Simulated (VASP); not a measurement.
# GaH3 (P6_3/mcm) in VASP: notebook

The runs below take GaH3 through single point, relaxation of cell and atoms, with PBE.

Everything below comes from runs of VASP 6.6.1. Logs are shortened: lines on timing, memory, paths and dates and some standing lists are left out, and cuts for length are marked.

### 1 The cell of the first run

It takes space group P6_3/mcm (No. 193, hexagonal). The conventional cell has a = 4.676 Å, b = 4.676 Å, c = 4.858 Å, α = 90.00°, β = 90.00°, γ = 120.00°. Ga (site symmetry -3m) has 6 H at 1.82 Å and 2 Ga at 2.43 Å within 2.5 Å. H (site symmetry m2m) has 2 Ga at 1.82 Å and 2 H at 2.36 Å within 2.4 Å.

### 2 Single point, PBE

Contents of INCAR:

```
  PREC = Accurate
  ENCUT = 520
  EDIFF = 1E-6
  ISMEAR = 0
  SIGMA = 0.1
  LREAL = False
  LASPH = True
  NELM = 60
  ALGO = Normal
  ISIF = 2
  LWAVE = False
  LCHARG = False
  GGA = PE
  NBANDS = 26
```

Contents of KPOINTS:

```
Automatic mesh
0
Gamma
  6 6 4
```

Contents of POSCAR:

```
GaH3
1.0
    4.6763221873      0.0000000000      0.0000000000
   -2.3381610937      4.0498138105      0.0000000000
    0.0000000000      0.0000000000      4.8580833431
Ga H
2 6
Direct
    0.0000000000      0.0000000000      0.0000000000
    0.0000000000      0.0000000000      0.5000000000
    0.2911328795      0.2911328795      0.2500000000
    0.0000000000      0.2911328795      0.7500000000
    0.7088671205      0.0000000000      0.2500000000
    0.7088671205      0.7088671205      0.7500000000
    0.0000000000      0.7088671205      0.2500000000
    0.2911328795      0.0000000000      0.7500000000
```

Potentials or basis: VASP PAW PBE potentials, release 64 (Ga_d, H).

The run is started by

```console
cat potpaw_PBE.64/Ga_d/POTCAR potpaw_PBE.64/H/POTCAR > POTCAR
mpirun -np 1 vasp_std > vasp.out
```

OUTCAR:

```text
PREC = Accurate
   ENCUT = 520
   EDIFF = 1E-6
   ISMEAR = 0
   LREAL = False
   LASPH = True
   NELM = 60
   ISIF = 2
   GGA = PE

 ion  position               nearest neighbor table
   1  0.000  0.000  0.000-   3 1.82   6 1.82   5 1.82   8 1.82   7 1.82   4 1.82   2 2.43   2 2.43

   2  0.000  0.000  0.500-   3 1.82   6 1.82   5 1.82   8 1.82   7 1.82   4 1.82   1 2.43   1 2.43

   3  0.291  0.291  0.250-   1 1.82   2 1.82
   4  0.000  0.291  0.750-   1 1.82   2 1.82
   5  0.709  0.000  0.250-   1 1.82   2 1.82
   6  0.709  0.709  0.750-   1 1.82   2 1.82
   7  0.000  0.709  0.250-   1 1.82   2 1.82
   8  0.291  0.000  0.750-   1 1.82   2 1.82

  LATTYP: Found a hexagonal cell.
 ALAT       =     4.6763221873
 C/A-ratio  =     1.0388683988

  Lattice vectors:

 A1 = (   4.6763221873,   0.0000000000,   0.0000000000)
 A2 = (  -2.3381610937,   4.0498138105,   0.0000000000)
 A3 = (   0.0000000000,   0.0000000000,   4.8580833431)

Analysis of symmetry for initial positions (statically):
=====================================================================
 Subroutine PRICEL returns:
 Original cell was already a primitive cell.

 Routine SETGRP: Setting up the symmetry group for a
 hexagonal supercell.

 Subroutine GETGRP returns: Found 24 space group operations
 (whereof 12 operations were pure point group operations)
 out of a pool of 24 trial point group operations.

The static configuration has the point symmetry D_3d.
 The point group associated with its full space group is D_6h.

Analysis of symmetry for dynamics (positions and initial velocities):
=====================================================================
 Subroutine PRICEL returns:
 Original cell was already a primitive cell.

 Routine SETGRP: Setting up the symmetry group for a
 hexagonal supercell.

 Subroutine GETGRP returns: Found 24 space group operations
 (whereof 12 operations were pure point group operations)
 out of a pool of 24 trial point group operations.

The dynamic configuration has the point symmetry D_3d.
 The point group associated with its full space group is D_6h.

 Subroutine INISYM returns: Found 24 space group operations
 (whereof 12 operations are pure point group operations),
 and found     1 'primitive' translations

----------------------------------------------------------------------------------------

                                     Primitive cell

  volume of cell :      92.0035

  direct lattice vectors                    reciprocal lattice vectors
     4.676322187  0.000000000  0.000000000     0.213843264  0.123462466  0.000000000
    -2.338161094  4.049813810  0.000000000     0.000000000  0.246924932  0.000000000
     0.000000000  0.000000000  4.858083343     0.000000000  0.000000000  0.205842496

  length of vectors
     4.676322187  4.676322187  4.858083343     0.246924932  0.246924932  0.205842496

  position of ions in fractional coordinates (direct lattice)
     0.000000000  0.000000000  0.000000000
     0.000000000  0.000000000  0.500000000
     0.291132879  0.291132879  0.250000000
     0.000000000  0.291132879  0.750000000
     0.708867121  0.000000000  0.250000000
     0.708867121  0.708867121  0.750000000
     0.000000000  0.708867121  0.250000000
     0.291132879  0.000000000  0.750000000

  ion indices of the primitive-cell ions
   primitive index   ion index
                 1           1
                 2           2
                 3           3
                 4           4
                 5           5
                 6           6
                 7           7
                 8           8

----------------------------------------------------------------------------------------

 KPOINTS: Automatic mesh

Automatic generation of k-mesh.
 Grid dimensions read from file:
 generate k-points for:    6    6    4

 Generating k-lattice:

  Cartesian coordinates                     Fractional coordinates (reciprocal lattice)
     0.035640544  0.020577078  0.000000000     0.166666667 -0.000000000  0.000000000
     0.000000000  0.041154155  0.000000000     0.000000000  0.166666667  0.000000000
     0.000000000  0.000000000  0.051460624     0.000000000  0.000000000  0.250000000

  Length of vectors
     0.041154155  0.041154155  0.051460624

  Shift w.r.t. Gamma in fractional coordinates (k-lattice)
     0.000000000  0.000000000  0.000000000

 Subroutine IBZKPT returns following result:
 ===========================================

 Found     21 irreducible k-points:

 Following reciprocal coordinates:
            Coordinates               Weight
  0.000000  0.000000  0.000000      1.000000
  0.166667  0.000000  0.000000      6.000000
  0.333333  0.000000  0.000000      6.000000
  0.500000  0.000000  0.000000      3.000000
  0.166667  0.166667  0.000000      6.000000
  0.333333  0.166667  0.000000     12.000000
[... 13 lines left out ...]
  0.333333  0.166667  0.500000     12.000000
  0.333333  0.333333  0.500000      2.000000
   k-points           NKPTS =     21   k-points in BZ     NKDIM =     21   number of bands    NBANDS=     26
   number of dos      NEDOS =    301   number of ions     NIONS =      8
   total plane-waves  NPLWV =  46656
   dimension x,y,z NGX =    36 NGY =   36 NGZ =   36
   dimension x,y,z NGXF=    72 NGYF=   72 NGZF=   72
   ions per type =               2   6
   NGX,Y,Z   is equivalent  to a cutoff of  12.80, 12.80, 12.32 a.u.
   NGXF,Y,Z  is equivalent  to a cutoff of  25.60, 25.60, 24.64 a.u.
 SYSTEM =  unknown system
   PREC   = accura    normal or accurate (medium, high low for compatibility)
   ISTART =      0    job   : 0-new  1-cont  2-samecut
   ICHARG =      2    charge: 1-file 2-atom 10-const
   ISPIN  =      1    spin polarized calculation?
   LNONCOLLINEAR =      F non collinear calculations
   LSORBIT =      F    spin-orbit coupling
   LASPH  =      T    aspherical Exc in radial PAW
   ENCUT  =  520.0 eV  38.22 Ry    6.18 a.u.   8.69  8.69  9.03*2*pi/ulx,y,z
   NELM   =     60;   NELMIN=  2; NELMDL= -5     # of ELM steps
   EDIFF  = 0.1E-05   stopping-criterion for ELM
   LREAL  =      F    real-space projection
   EDIFFG = 0.1E-04   stopping-criterion for IOM
   NSW    =      0    number of steps for IOM
   IBRION =     -1    ionic relax: 0-MD 1-quasi-New 2-CG
   NFREE  =      0    steps in history (QN), initial steepest desc. (CG)
   ISIF   =      2    stress and relaxation
   ISYM   =      2    0-nonsym 1-usesym 2-fastsym
   POTIM  = 0.5000    time-step for ionic-motion
   TEBEG  =    0.0;   TEEND  =   0.0 temperature during run
   PSTRESS=    0.0 pullay stress
   NELECT =      32.0000    total number of electrons
   NUPDOWN=      -1.0000    fix difference up-down
   EMIN   =  10.00;   EMAX   =-10.00  energy-range for DOS
   EFERMI =   0.00;   METHOD = LEGACY
   ISMEAR =     0;   SIGMA  =   0.10  broadening in eV -4-tet -1-fermi 0-gaus
   EFERMI_NEDOS =   21; number of points for ismear=-14 and -15
   IALGO  =     38    algorithm
   IMIX   =      4    mixing-type and parameters
     AMIX     =   0.40;   BMIX     =  1.00
     AMIX_MAG =   1.60;   BMIX_MAG =  1.00
  volume/ion in A,a.u.               =      11.50        77.61
  Fermi-wavevector in a.u.,A,eV,Ry     =   1.151304  2.175649 18.034534  1.325501
  Thomas-Fermi vector in A             =   2.287962
   LORBIT       =      0    0 simple, 1 ext, 2 COOP (PROOUT), +10 PAW based schemes
   GGA     = PE    functional components
   LHFCALC =     F    Hartree Fock is set to
   AEXX    =    0.0000 exact exchange contribution
   IVDW    =     0    specifies the selected vdW correction
   LEPSILON=     F    determine dielectric tensor
   LRPA    =     F    only Hartree local field effects (RPA)
 non-spin polarized calculation
 Gauss-broadening in eV      SIGMA  =   0.10
  energy-cutoff  :      520.00
  volume of cell :       92.00
 maximum number of plane-waves:      2508
 NGX is ok and might be reduce to    36

 number of electron      32.0000024 magnetization

 Free energy of the ion-electron system (eV)
  ---------------------------------------------------
  ext. energy  EPLUGINS =         0.00000000
  ---------------------------------------------------
  free energy    TOTEN  =       -21.87231643 eV

  energy without entropy =      -21.85905881  energy(sigma->0) =      -21.86568762

 E-fermi :  -0.4331     XC(G=0):  -8.0880

 val. band max:       -0.4811553587   @ k =   0.3333   0.0000   0.0000
 cond. band min:      -0.4327182448   @ k =   0.3333   0.1667   0.0000
 fundamental gap:      0.0484371139
 Fermi energy:        -0.4330814556

 k-point     1 :       0.0000    0.0000    0.0000
  band No.  band energies     occupation
      1     -15.2346      2.00000
      2     -14.9377      2.00000
      3     -14.9377      2.00000
      4     -14.5591      2.00000
      5     -14.5591      2.00000
      6     -14.4849      2.00000
[... 18 lines left out ...]
     25       8.3690      0.00000
     26       8.3690      0.00000

 k-point     2 :       0.1667    0.0000    0.0000
  band No.  band energies     occupation
      1     -15.2344      2.00000
      2     -14.9393      2.00000
      3     -14.9382      2.00000
      4     -14.5591      2.00000
      5     -14.5575      2.00000
      6     -14.4849      2.00000
[... 18 lines left out ...]
     25       9.1317      0.00000
     26      10.0118      0.00000

 k-point     3 :       0.3333    0.0000    0.0000
  band No.  band energies     occupation
      1     -15.2338      2.00000
      2     -14.9425      2.00000
      3     -14.9392      2.00000
      4     -14.5592      2.00000
      5     -14.5544      2.00000
      6     -14.4849      2.00000
[... 485 lines left out ...]
 k-point    20 :       0.3333    0.1667    0.5000
  band No.  band energies     occupation
      1     -14.7121      2.00000
      2     -14.7121      2.00000
      3     -14.6856      2.00000
      4     -14.6856      2.00000
      5     -14.6835      2.00000
      6     -14.6835      2.00000
[... 18 lines left out ...]
     25      10.8838      0.00000
     26      10.8838      0.00000

 k-point    21 :       0.3333    0.3333    0.5000
  band No.  band energies     occupation
      1     -14.7121      2.00000
      2     -14.7121      2.00000
      3     -14.6849      2.00000
      4     -14.6849      2.00000
      5     -14.6849      2.00000
      6     -14.6849      2.00000
[... 18 lines left out ...]
     25      10.9598      0.00000
     26      10.9598      0.00000

------------------------ aborting loop because EDIFF is reached ----------------------------------------

  FORCE on cell =-STRESS in cart. coord.  units (eV):
  Direction    XX          YY          ZZ          XY          YZ          ZX
  --------------------------------------------------------------------------------------
  -------------------------------------------------------------------------------------
  Total        0.0548106      0.0548106      0.1009500     -0.0000000      0.0000000     -0.0000000
  in kB        0.9544891      0.9544891      1.7579744     -0.0000000      0.0000000     -0.0000000
  external PRESSURE =       1.2223175 kB  Pullay stress =       0.0000000 kB

 VOLUME and BASIS-vectors are now :
 -----------------------------------------------------------------------------
  energy-cutoff  :      520.00
  volume of cell :       92.00
      direct lattice vectors                 reciprocal lattice vectors
     4.676322187  0.000000000  0.000000000     0.213843264  0.123462466  0.000000000
    -2.338161094  4.049813810  0.000000000     0.000000000  0.246924932  0.000000000
     0.000000000  0.000000000  4.858083343     0.000000000  0.000000000  0.205842496

 POSITION                                       TOTAL-FORCE (eV/Angst)
 -----------------------------------------------------------------------------------
      0.00000      0.00000      0.00000        -0.000000      0.000000     -0.000000
      0.00000      0.00000      2.42904        -0.000000      0.000000     -0.000000
      0.68072      1.17903      1.21452         0.004355      0.007542      0.000000
     -0.68072      1.17903      3.64356        -0.004355      0.007542     -0.000000
      3.31489      0.00000      1.21452        -0.008709      0.000000     -0.000000
      1.65745      2.87078      3.64356        -0.004355     -0.007542     -0.000000
     -1.65745      2.87078      1.21452         0.004355     -0.007542      0.000000
      1.36143      0.00000      3.64356         0.008709     -0.000000      0.000000
 -----------------------------------------------------------------------------------
    total drift:                                0.000000     -0.000000      0.000000

  FREE ENERGIE OF THE ION-ELECTRON SYSTEM (eV)
  ---------------------------------------------------
  free  energy   TOTEN  =       -21.8723164298 eV

  energy  without entropy=      -21.8590588053  energy(sigma->0) =      -21.86568762
```

Wall time 60 s (1 thread of AMD EPYC 7R43 (Zen 3), shared host); peak memory 0.18 GiB.

Results:

```yaml
Free_energy: -21.8723 eV
Pressure: 0.1 GPa
Largest_force: 0.009 eV/Å
Band_gap_on_the_k_mesh: zero (bands 16 and 17 overlap by 0.39 eV)
```

Forces on the atoms (eV/Å):
```
Ga   0.000  0.000  0.000
Ga   0.000  0.000  0.000
H    0.004  0.008  0.000
H   -0.004  0.008  0.000
H   -0.009  0.000  0.000
H   -0.004 -0.008  0.000
H    0.004 -0.008  0.000
H    0.009  0.000  0.000
```

[end of part 1 of 2]

The gap in the log of VASP goes by the Fermi energy; the results here count the filled bands.